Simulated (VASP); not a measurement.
# HfN in VASP: single point with LDA

Aim: the single point of HfN with LDA.

All numbers are computed with VASP 6.6.1; they aren't measurements. Logs are shortened: lines on timing, memory, paths and dates and some standing lists are left out, and cuts for length are marked.

### 1 The cell of the first run

The cell holds a slab with vacuum, 16 atoms: a = 6.156 Å, b = 6.156 Å, c = 26.791 Å, α = 90.00°, β = 90.00°, γ = 120.00°.

### 2 Single point, LDA

INCAR reads:

```
ALGO = Normal
DIPOL = 0.5 0.5 0.675
EDIFF = 1E-6
ENCUT = 520
GGA_COMPAT = False
IDIPOL = 3
ISIF = 2
ISMEAR = 1
LASPH = True
LCHARG = True
LDIPOL = True
LELF = True
LREAL = False
LVACPOTAV = True
LVHAR = True
LWAVE = False
NBANDS = 74
NELM = 120
NELMDL = -8
PREC = Accurate
SIGMA = 0.1
```

KPOINTS reads:

```
k-points
0
Gamma
  6 6 1
```

POSCAR reads:

```
HfN
1.0
    0.0000000286      6.1561463390      0.0000000000
   -5.3313791333     -3.0780731447      0.0000000000
    0.0000000000      0.0000000000     26.7914699022
Hf N
8 8
Direct
    1.0000000000      0.6666666667      0.6024745256
    1.0011923148      0.1705915610      0.6027593210
    0.5027325796      0.6654743519      0.6027593210
    0.4960751056      0.1639340871      0.6027593210
    0.3333367648      0.8330277569      0.7083704711
    0.3333333333      0.3333333333      0.7083571150
    0.8336389098      0.8336423413      0.7083704711
    0.8330243254      0.3333299018      0.7083704711
    0.1648183221      0.9998294143      0.6477971617
    0.1683444256      0.5018483446      0.6477971617
    0.6666666667      1.0000000000      0.6475090619
    0.6668372524      0.4983222411      0.6477971617
    0.5000426902      0.1666439798      0.7401086224
    0.5000226869      0.6667320438      0.7401086224
   -0.0000653771      0.1666239764      0.7401086224
    0.0000000000      0.6666666667      0.7401131758
```

Potentials or basis: VASP PAW LDA potentials, release 64 (Hf_pv, N).

Run with:

```bash
cat potpaw_LDA.64/Hf_pv/POTCAR potpaw_LDA.64/N/POTCAR > POTCAR
mpirun -np 1 vasp_std > vasp.out
```

OUTCAR:

```text
EDIFF = 1E-6
   ENCUT = 520
   ISIF = 2
   ISMEAR = 1
   LASPH = True
   LREAL = False
   NELM = 120
   NELMDL = -8
   PREC = Accurate

 ion  position               nearest neighbor table
   1  0.000  0.667  0.602-   9 2.15  12 2.15  10 2.15   3 3.06   4 3.06   2 3.06   2 3.10   3 3.10
                             4 3.10   7 3.35   5 3.35   8 3.35
   2  0.001  0.171  0.603-  10 2.14  11 2.15   9 2.15   1 3.06   4 3.07   3 3.07   3 3.09   4 3.09
                             1 3.10   8 3.33   6 3.34   7 3.35
   3  0.503  0.665  0.603-  12 2.14  11 2.15  10 2.15   1 3.06   4 3.07   2 3.07   2 3.09   4 3.09
                             1 3.10   7 3.33   6 3.34   5 3.35
   4  0.496  0.164  0.603-   9 2.14  11 2.15  12 2.15   1 3.06   2 3.07   3 3.07   3 3.09   2 3.09
                             1 3.10   5 3.33   6 3.34   8 3.35
   5  0.333  0.833  0.708-  14 1.97  16 1.97  13 1.97  10 2.40  11 2.41   9 2.41   6 3.08   8 3.08
                             7 3.08   7 3.08   8 3.08   6 3.08   4 3.33   1 3.35   3 3.35
   6  0.333  0.333  0.708-  13 1.97  15 1.97  14 1.97  10 2.41   9 2.41  12 2.41   7 3.08   5 3.08
                             8 3.08   5 3.08   8 3.08   7 3.08   4 3.34   2 3.34   3 3.34
   7  0.834  0.834  0.708-  15 1.97  16 1.97  14 1.97   9 2.40  11 2.41  12 2.41   6 3.08   8 3.08
                             5 3.08   5 3.08   8 3.08   6 3.08   3 3.33   1 3.35   2 3.35
   8  0.833  0.333  0.708-  13 1.97  16 1.97  15 1.97  12 2.40  11 2.41  10 2.41   6 3.08   7 3.08
                             5 3.08   5 3.08   7 3.08   6 3.08   2 3.33   1 3.35   4 3.35
   9  0.165  1.000  0.648-   4 2.14   1 2.15   2 2.15   7 2.40   6 2.41   5 2.41
  10  0.168  0.502  0.648-   2 2.14   1 2.15   3 2.15   5 2.40   6 2.41   8 2.41
  11  0.667  0.000  0.648-   3 2.15   2 2.15   4 2.15   7 2.41   8 2.41   5 2.41
  12  0.667  0.498  0.648-   3 2.14   1 2.15   4 2.15   8 2.40   6 2.41   7 2.41
  13  0.500  0.167  0.740-   8 1.97   6 1.97   5 1.97
  14  0.500  0.667  0.740-   5 1.97   6 1.97   7 1.97
  15  1.000  0.167  0.740-   7 1.97   6 1.97   8 1.97
  16  0.000  0.667  0.740-   7 1.97   5 1.97   8 1.97

  LATTYP: Found a hexagonal cell.
 ALAT       =     6.1561463390
 C/A-ratio  =     4.3519871730

  Lattice vectors:

 A1 = (   0.0000000286,   6.1561463390,   0.0000000000)
 A2 = (  -5.3313791333,  -3.0780731447,   0.0000000000)
 A3 = (   0.0000000000,   0.0000000000,  26.7914699022)

Analysis of symmetry for initial positions (statically):
=====================================================================
 Subroutine PRICEL returns:
 Original cell was already a primitive cell.

 Routine SETGRP: Setting up the symmetry group for a
 hexagonal supercell.

 Subroutine GETGRP returns: Found  3 space group operations
 (whereof  1 operations were pure point group operations)
 out of a pool of 24 trial point group operations.

The static configuration has the point symmetry C_1 .
 The point group associated with its full space group is C_3 .

Analysis of symmetry for dynamics (positions and initial velocities):
=====================================================================
 Subroutine PRICEL returns:
 Original cell was already a primitive cell.

 Routine SETGRP: Setting up the symmetry group for a
 hexagonal supercell.

 Subroutine GETGRP returns: Found  3 space group operations
 (whereof  1 operations were pure point group operations)
 out of a pool of 24 trial point group operations.

The dynamic configuration has the point symmetry C_1 .
 The point group associated with its full space group is C_3 .

 Subroutine INISYM returns: Found  3 space group operations
 (whereof  1 operations are pure point group operations),
 and found     1 'primitive' translations

----------------------------------------------------------------------------------------

                                     Primitive cell

  volume of cell :     879.3161

  direct lattice vectors                    reciprocal lattice vectors
     0.000000029  6.156146339  0.000000000    -0.093784363  0.162439284  0.000000000
    -5.331379133 -3.078073145  0.000000000    -0.187568728  0.000000001  0.000000000
     0.000000000  0.000000000 26.791469902     0.000000000  0.000000000  0.037325313

  length of vectors
     6.156146339  6.156146339 26.791469902     0.187568728  0.187568728  0.037325313

  position of ions in fractional coordinates (direct lattice)
     0.000000000  0.666666667  0.602474526
     0.001192315  0.170591561  0.602759321
     0.502732580  0.665474352  0.602759321
     0.496075106  0.163934087  0.602759321
     0.333336765  0.833027757  0.708370471
     0.333333333  0.333333333  0.708357115
[... 8 lines left out ...]
     0.999934623  0.166623976  0.740108622
     0.000000000  0.666666667  0.740113176

  ion indices of the primitive-cell ions
   primitive index   ion index
                 1           1
                 2           2
                 3           3
                 4           4
                 5           5
                 6           6
[... 8 lines left out ...]
                15          15
                16          16

----------------------------------------------------------------------------------------

 KPOINTS: k-points

Automatic generation of k-mesh.
 Grid dimensions read from file:
 generate k-points for:    6    6    1

 Generating k-lattice:

  Cartesian coordinates                     Fractional coordinates (reciprocal lattice)
    -0.015630727  0.027073214  0.000000000     0.166666667 -0.000000000  0.000000000
    -0.031261455  0.000000000  0.000000000     0.000000000  0.166666667  0.000000000
     0.000000000  0.000000000  0.037325313     0.000000000  0.000000000  1.000000000

  Length of vectors
     0.031261455  0.031261455  0.037325313

  Shift w.r.t. Gamma in fractional coordinates (k-lattice)
     0.000000000  0.000000000  0.000000000

 Subroutine IBZKPT returns following result:
 ===========================================

 Found      8 irreducible k-points:

 Following reciprocal coordinates:
            Coordinates               Weight
  0.000000  0.000000  0.000000      1.000000
  0.166667  0.000000  0.000000      6.000000
  0.333333  0.000000  0.000000      6.000000
  0.500000 -0.000000  0.000000      3.000000
  0.166667  0.166667  0.000000      6.000000
  0.333333  0.166667  0.000000      6.000000
 -0.333333  0.500000  0.000000      6.000000
  0.333333  0.333333  0.000000      2.000000
   k-points           NKPTS =      8   k-points in BZ     NKDIM =      8   number of bands    NBANDS=     74
   number of dos      NEDOS =    301   number of ions     NIONS =     16
   total plane-waves  NPLWV = 460800
   dimension x,y,z NGX =    48 NGY =   48 NGZ =  200
   dimension x,y,z NGXF=    96 NGYF=   96 NGZF=  400
   ions per type =               8   8
   NGX,Y,Z   is equivalent  to a cutoff of  12.96, 12.96, 12.41 a.u.
   NGXF,Y,Z  is equivalent  to a cutoff of  25.92, 25.92, 24.82 a.u.
 SYSTEM =  unknown system
   PREC   = accura    normal or accurate (medium, high low for compatibility)
   ISTART =      0    job   : 0-new  1-cont  2-samecut
   ICHARG =      2    charge: 1-file 2-atom 10-const
   ISPIN  =      1    spin polarized calculation?
   LNONCOLLINEAR =      F non collinear calculations
   LSORBIT =      F    spin-orbit coupling
   LASPH  =      T    aspherical Exc in radial PAW
   ENCUT  =  520.0 eV  38.22 Ry    6.18 a.u.  11.45 11.45 49.81*2*pi/ulx,y,z
   NELM   =    120;   NELMIN=  2; NELMDL= -8     # of ELM steps
   EDIFF  = 0.1E-05   stopping-criterion for ELM
   LREAL  =      F    real-space projection
   EDIFFG = 0.1E-04   stopping-criterion for IOM
   NSW    =      0    number of steps for IOM
   IBRION =     -1    ionic relax: 0-MD 1-quasi-New 2-CG
   NFREE  =      0    steps in history (QN), initial steepest desc. (CG)
   ISIF   =      2    stress and relaxation
   ISYM   =      2    0-nonsym 1-usesym 2-fastsym
   POTIM  = 0.5000    time-step for ionic-motion
   TEBEG  =    0.0;   TEEND  =   0.0 temperature during run
   PSTRESS=    0.0 pullay stress
   NELECT =     120.0000    total number of electrons
   NUPDOWN=      -1.0000    fix difference up-down
   EMIN   =  10.00;   EMAX   =-10.00  energy-range for DOS
   EFERMI =   0.00;   METHOD = LEGACY
   ISMEAR =     1;   SIGMA  =   0.10  broadening in eV -4-tet -1-fermi 0-gaus
   EFERMI_NEDOS =   21; number of points for ismear=-14 and -15
   IALGO  =     38    algorithm
   IMIX   =      4    mixing-type and parameters
     AMIX     =   0.40;   BMIX     =  1.00
     AMIX_MAG =   1.60;   BMIX_MAG =  1.00
  volume/ion in A,a.u.               =      54.96       370.87
  Fermi-wavevector in a.u.,A,eV,Ry     =   0.842856  1.592768  9.665672  0.710407
  Thomas-Fermi vector in A             =   1.957630
   LORBIT       =      0    0 simple, 1 ext, 2 COOP (PROOUT), +10 PAW based schemes
   GGA     = CA    functional components
   LHFCALC =     F    Hartree Fock is set to
   AEXX    =    0.0000 exact exchange contribution
   IVDW    =     0    specifies the selected vdW correction
   LEPSILON=     F    determine dielectric tensor
   LRPA    =     F    only Hartree local field effects (RPA)
 non-spin polarized calculation
 Methfessel and Paxton  Order N= 1 SIGMA  =   0.10
  energy-cutoff  :      520.00
  volume of cell :      879.32
 maximum number of plane-waves:     23799
 NGX is ok and might be reduce to    48
   NGX = 23   NGY = 23   NGZ = 99

 dipolmoment           0.000000      0.000000     -0.034148 electrons x Angstroem

 number of electron     120.0000005 magnetization

 dipolmoment           0.000000      0.000000      0.377836 electrons x Angstroem

 Free energy of the ion-electron system (eV)
  ---------------------------------------------------
  ext. energy  EPLUGINS =         0.00000000
  ---------------------------------------------------
  free energy    TOTEN  =      -172.84475495 eV

  energy without entropy =     -172.82214010  energy(sigma->0) =     -172.83721667

 E-fermi :  -3.2969     XC(G=0):  -3.4435

 val. band max:       -3.2991551487   @ k =   0.1667   0.0000   0.0000
 cond. band min:      -3.2964922451   @ k =   0.3333   0.3333   0.0000
 fundamental gap:      0.0026629036
 Fermi energy:        -3.2968820786

 k-point     1 :       0.0000    0.0000    0.0000
  band No.  band energies     occupation
      1     -34.6376      2.00000
      2     -34.6376      2.00000
      3     -34.6334      2.00000
      4     -34.3763      2.00000
      5     -34.1780      2.00000
      6     -34.1780      2.00000
[... 64 lines left out ...]
     71       0.6435      0.00000
     72       0.6437      0.00000

 k-point     2 :       0.1667    0.0000    0.0000
  band No.  band energies     occupation
      1     -34.6059      2.00000
      2     -34.6010      2.00000
      3     -34.5794      2.00000
      4     -34.3642      2.00000
      5     -34.1878      2.00000
      6     -34.1780      2.00000
[... 64 lines left out ...]
     71       0.4192      0.00000
     72       0.4567      0.00000

 k-point     3 :       0.3333    0.0000    0.0000
  band No.  band energies     occupation
      1     -34.5260      2.00000
      2     -34.5201      2.00000
      3     -34.4272      2.00000
      4     -34.3324      2.00000
      5     -34.2128      2.00000
      6     -34.1769      2.00000
[... 364 lines left out ...]
     71      -0.0313      0.00000
     72       0.0265      0.00000

 k-point     8 :       0.3333    0.3333    0.0000
  band No.  band energies     occupation
      1     -34.4031      2.00000
      2     -34.3193      2.00000
      3     -34.3141      2.00000
      4     -34.3007      2.00000
      5     -34.2989      2.00000
      6     -34.1951      2.00000
[... 64 lines left out ...]
     71      -0.1366      0.00000
     72       0.1665      0.00000
 [bands above 72 left out]

------------------------ aborting loop because EDIFF is reached ----------------------------------------

  FORCE on cell =-STRESS in cart. coord.  units (eV):
  Direction    XX          YY          ZZ          XY          YZ          ZX
  --------------------------------------------------------------------------------------
  -------------------------------------------------------------------------------------
  Total       25.9427659     25.9427659     -2.9126197     -0.0000000      0.0000000     -0.0000000
  in kB       47.2695879     47.2695879     -5.3070028     -0.0000001      0.0000000     -0.0000000
  external PRESSURE =      29.7440577 kB  Pullay stress =       0.0000000 kB

 VOLUME and BASIS-vectors are now :
 -----------------------------------------------------------------------------
  energy-cutoff  :      520.00
  volume of cell :      879.32
      direct lattice vectors                 reciprocal lattice vectors
     0.000000029  6.156146339  0.000000000    -0.093784363  0.162439284  0.000000000
    -5.331379133 -3.078073145  0.000000000    -0.187568728  0.000000001  0.000000000
     0.000000000  0.000000000 26.791469902     0.000000000  0.000000000  0.037325313

 POSITION                                       TOTAL-FORCE (eV/Angst)
 -----------------------------------------------------------------------------------
     -3.55425     -2.05205     16.14118        -0.000000      0.000000      0.377840
     -0.90949     -0.51775     16.14881         0.112919      0.017516      0.465358
     -3.54790      1.04652     16.14881        -0.041290     -0.106549      0.465358
     -0.87399      2.54931     16.14881        -0.071629      0.089033      0.465358
     -4.44119     -0.51205     18.97829        -0.000041     -0.015108     -0.430474
     -1.77713      1.02602     18.97793        -0.000000      0.000000     -0.379525
[... 8 lines left out ...]
     -0.88834      5.64286     19.82860        -0.019276      0.003357      0.206322
     -3.55425     -2.05205     19.82872        -0.000000      0.000000      0.212142
 -----------------------------------------------------------------------------------
    total drift:                               -0.000001     -0.000000     -0.001245

  FREE ENERGIE OF THE ION-ELECTRON SYSTEM (eV)
  ---------------------------------------------------
  free  energy   TOTEN  =      -172.8447549490 eV

  energy  without entropy=     -172.8221401049  energy(sigma->0) =     -172.83721667

 vacuum level on the upper side and lower side of the slab         3.802         1.720
```

It took 44 min on 1 thread of Oxide Virtual Turin-like, shared host; peak memory 0.83 GiB.

What came out:

```
Free energy            : -172.8448 eV
Largest force          : 0.479 eV/Å
Band gap on the k mesh : zero (bands 60 and 61 overlap by 0.01 eV)
```

Forces on the atoms (eV/Å):
```
Hf   0.000  0.000  0.378
Hf   0.113  0.018  0.465
Hf  -0.041 -0.107  0.465
Hf  -0.072  0.089  0.465
Hf   0.000 -0.015 -0.430
Hf   0.000  0.000 -0.380
Hf   0.013  0.008 -0.430
Hf  -0.013  0.008 -0.430
N   -0.011  0.061 -0.234
N    0.058 -0.021 -0.234
N    0.000  0.000 -0.233
N   -0.047 -0.040 -0.234
N    0.007 -0.018  0.206
N    0.013  0.015  0.206
N   -0.019  0.003  0.206
N    0.000  0.000  0.212
```

Levels at points of the mesh, in eV from the Fermi level:
```
           k point  band 58  band 59  band 60  band 61  band 62  band 63
(0.00, 0.00, 0.00)    -0.04    -0.04    -0.03     0.44     0.45     0.45
(0.50, 0.00, 0.00)    -0.73    -0.27    -0.23     0.08     0.13     0.19
```

Caveat: spin-orbit coupling is left out, which moves the levels of the heavy elements.
